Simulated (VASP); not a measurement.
A run of VASP 6.6.1:

The input INCAR:

```
SYSTEM = Ga4P3N
PREC = Accurate ; ENCUT = 600
EDIFF = 1E-6 ; ISMEAR = -1
SIGMA = 0.02 ; LREAL = .FALSE.
LASPH = .TRUE. ; NELM = 80
ALGO = Normal ; ISIF = 3
LWAVE = .FALSE. ; LCHARG = .FALSE.
GGA = PE ; IBRION = 2
NSW = 80 ; EDIFFG = -0.005
KPAR = 4
```

The input KPOINTS:

```
Automatic mesh
0
G
  12 12 2
  0 0 0
```

POSCAR

```
Ga4P3N
1.0
    3.5055055957      0.0000000000      0.0000000000
   -1.7527527979      3.0358568990      0.0000000000
    0.0000000000      0.0000000000     11.4489812756
N P Ga
1 3 4
Direct
    0.6666666667      0.3333333333      0.0000000000
    0.6666666667      0.3333333333      0.5000000000
    0.3333333333      0.6666666667      0.7500000000
    0.3333333333      0.6666666667      0.2500000000
    0.6666666667      0.3333333333      0.8125000000
    0.6666666667      0.3333333333      0.3125000000
    0.3333333333      0.6666666667      0.5625000000
    0.3333333333      0.6666666667      0.0625000000
```

Potentials or basis: VASP PAW PBE potentials, release 64 (N, P, Ga_d).

Run with:

```sh
$ cat potpaw_PBE.64/N/POTCAR potpaw_PBE.64/P/POTCAR potpaw_PBE.64/Ga_d/POTCAR > POTCAR
$ mpirun -np 4 vasp_std > vasp.out
```

Hardware: 4 MPI ranks on Intel(R) Xeon(R) Platinum 8488C (Sapphire Rapids) (shared host).

Problem. How long does it take, and how much memory?

Solution. Run time: 13 min on 4 MPI ranks on Intel(R) Xeon(R) Platinum 8488C (Sapphire Rapids), with other jobs on the host, peak memory 0.41 GiB a rank. Counts: scf iterations 172, k points 38, ion steps 28.
